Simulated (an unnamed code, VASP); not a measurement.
**Ti in VASP and in the unnamed code**

```
Ti
1.0
     0.00000    2.87802    2.87802
     2.87802    0.00000    2.87802
     2.87802    2.87802    0.00000
Ti
2
Direct
  0.12500 0.12500 0.12500
  0.87500 0.87500 0.87500
```

Alike in both runs: task relaxation of cell and atoms; functional LDA; k mesh 10 × 10 × 10; occupations fermi-dirac, width 0.1 eV; no spin polarisation.

|  | VASP | unnamed code |
| --- | --- | --- |
| version | VASP 6.6.1 | unnamed code |
| potentials or method | VASP PAW LDA potentials, release 64 (Ti_sv), cutoff 600 eV | plane waves (420 eV) with PAW, scalar-relativistic |
| valence electrons in the cell | 24 | 24 |

```tsv
	VASP	unnamed code	unnamed code less VASP
relaxed volume (Å³/atom)	19.47	19.26	-0.211
relaxed cell length with the largest relative difference (Å)	3.804	3.791	-0.0138
```

The unnamed code warns that its potentials were made for another functional, while VASP's fit it. LDA's correlation is that of Perdew and Zunger in VASP and of Perdew and Wang (1992) in the unnamed code.

Noted on VASP's run: the volume moved by over 15 %.

How long it took:

|  | VASP | unnamed code |
| --- | --- | --- |
| wall time | not given | 5.8 s |
| run on | 1 core | 2 threads |
| processor | Intel Xeon 6975P-C (Granite Rapids) | Arm Neoverse V1 |
| launch command | `mpirun -np 1 vasp_std > vasp.out` | not recorded |

Each run was timed once on a host shared with other jobs, which can slow it. The unnamed code's time covers its whole relaxation, of 6 steps. The unnamed code was a development build.
